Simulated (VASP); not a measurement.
# Fe: single point with PBEsol

Fe:

```xyz
2
Lattice="-1.2257 1.2257 3.6253 1.2257 -1.2257 3.6253 1.2257 1.2257 -3.6253" Properties=species:S:1:pos:R:3 pbc="T T T"
Fe    0.0000    0.0000    6.1758
Fe    0.0000    0.0000    1.0747
```

```
Program             : VASP 6.6.1
Task                : single point
Functional          : PBEsol
Potentials or basis : VASP PAW PBE potentials, release 64 (Fe)
Cutoff              : 520 eV
k mesh              : 10 × 10 × 10
Occupations         : gaussian, width 0.1 eV
Spin                : no spin polarisation
```

```yaml
Pressure: -0.7 GPa
Largest_force: 0.028 eV/Å
Band_gap_on_the_k_mesh: zero (band 8 reaches 7.26 eV, above the bottom of band 9 at 5.14 eV)
```

Forces on the atoms (eV/Å):
```
Fe   0.000  0.000  0.028
Fe   0.000  0.000 -0.028
```

Stress tensor (GPa, compression positive):
```
-0.31  0.00  0.00
 0.00 -0.31  0.00
 0.00  0.00 -1.48
```

Levels at points of the mesh, in eV from the Fermi level:
| k point | band 5 | band 6 | band 7 | band 8 | band 9 | band 10 | band 11 | band 12 |
| --- | --- | --- | --- | --- | --- | --- | --- | --- |
| (0.00, 0.00, 0.00) | -1.93 | -0.86 | -0.86 | -0.17 | -0.08 | -0.08 | 1.11 | 3.36 |
| (0.50, 0.00, 0.00) | -1.73 | -1.51 | -1.12 | -0.31 | 0.50 | 1.11 | 2.16 | 3.75 |
| (0.50, 0.50, 0.00) | -1.86 | -1.12 | 0.98 | 1.26 | 1.35 | 1.43 | 3.54 | 7.96 |
| (0.50, 0.50, 0.50) | -1.86 | -1.86 | -1.47 | -0.03 | 0.96 | 1.17 | 1.29 | 1.29 |

Run time: 43 s on 1 thread of Intel(R) Xeon(R) 6975P-C (Granite Rapids) (shared host), peak memory 0.18 GiB.

Caveat: the k points lie up to 0.36 Å⁻¹ apart; the PAW data sets were made with another functional, which shifts forces and pressure a little; the run has no spin polarisation. Spin polarisation is off, so any magnetic state and its effect on volume and gap are missing.
